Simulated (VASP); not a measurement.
Set up this calculation in VASP 6.6.1, as the native input.

```
Task                   : single point
Functional             : PBEsol
Potentials or basis    : VASP PAW PBE potentials, release 64 (Au, Ir, O)
Cutoff                 : 520 eV
k mesh                 : 10 × 10 × 10
Occupations            : gaussian, width 0.05 eV
Spin                   : no spin polarisation
Dipole correction      : no
Further INCAR settings : ALGO = Normal; EDIFF = 1e-06; NBANDS = 24
```

The structure of IrAuO2 lies in POSCAR:

```
IrAuO2
1.0
    1.5740680596      0.9087886179      6.0259156747
   -1.5740680596      0.9087886179      6.0259156747
    0.0000000000     -1.8175772358      6.0259156747
Au Ir O
1 1 2
Direct
    0.0000000000      0.0000000000      0.0000000000
    0.5000000000      0.5000000000      0.5000000000
    0.1145709805      0.1145709805      0.1145709805
    0.8854290195      0.8854290195      0.8854290195
```

One way to write it, as run:

INCAR

```
SYSTEM = IrAuO2
ALGO = Normal
EDIFF = 1E-6
ENCUT = 520
GGA = PS
ISIF = 2
ISMEAR = 0
LASPH = .True.
LCHARG = .False.
LREAL = .False.
LWAVE = .False.
NBANDS = 24
NELM = 100
PREC = Accurate
SIGMA = 0.05
```

KPOINTS

```
k-points
0
Gamma
  10 10 10
  0 0 0
```

Potentials or basis: VASP PAW PBE potentials, release 64 (Au, Ir, O).

The run is started by

```bash
$ cat potpaw_PBE.64/Au/POTCAR potpaw_PBE.64/Ir/POTCAR potpaw_PBE.64/O/POTCAR > POTCAR
$ mpirun -np 1 vasp_std > vasp.out
```

It gave:

| Item | Value |
| --- | --- |
| Pressure | 1.4 GPa |
| Largest force | 0.149 eV/Å |
| Band gap on the k mesh | 0.70 eV (least direct gap 1.18 eV) |

Caveat: the PAW data sets were made with another functional, which shifts forces and pressure a little; spin-orbit coupling is left out, which moves the levels of the heavy elements.

Run time: 4.6 min on 1 thread of Intel(R) Xeon(R) Platinum 8488C (Sapphire Rapids) (shared host), peak memory 0.42 GiB.
